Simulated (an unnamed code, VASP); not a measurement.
# Two plane-wave programs on Mg

```
Mg
1.0
     0.00000    1.86296    1.86296
     1.86296    0.00000    1.86296
     1.86296    1.86296    0.00000
Mg
1
Direct
  0.00000 0.00000 0.00000
```

Alike in both runs: task relaxation of cell and atoms; functional PBEsol; k mesh 10 × 10 × 10; occupations gaussian, width 0.1 eV; no spin polarisation.

|  | VASP | unnamed code |
| --- | --- | --- |
| version | VASP 6.6.1 | unnamed code |
| potentials or method | VASP PAW PBE potentials, release 64 (Mg), cutoff 600 eV | scalar-relativistic, plane waves, PAW |
| valence electrons in the cell | 2 | 10 |

```tsv
	VASP	unnamed code	unnamed code less VASP
gap on the k mesh at the Fermi level, each at its own relaxed structure (eV)	none	none	-
relaxed volume (Å³/atom)	22.70	22.40	-0.294
relaxed length of the cell vector where the two differ most in proportion (Å)	3.178	3.164	-0.0138
```

VASP's potentials were made for PBE, not for PBEsol. A gap of «none» marks a metal or a gap that the smearing closes. VASP's potentials hold 2 valence electrons a cell and the unnamed code's 10, so a difference there can come from the potentials and not from the codes.

Noted on VASP's run: the volume moved by over 15 %.

Time and hardware:

- unnamed code: 3.7 s of wall time on 1 thread of an Intel Xeon 6975P-C (Granite Rapids), started by `dft run input.yaml --threads 1 --pin off --max-ram 2560MiB --backend cpu --events-out ev --progress --plain --runs-dir out`.

Each time is that of a single run on a host shared with other jobs, which can slow it. The unnamed code's time covers its whole relaxation, of 9 steps. The unnamed code was a development build. These times show the scale of the cost.
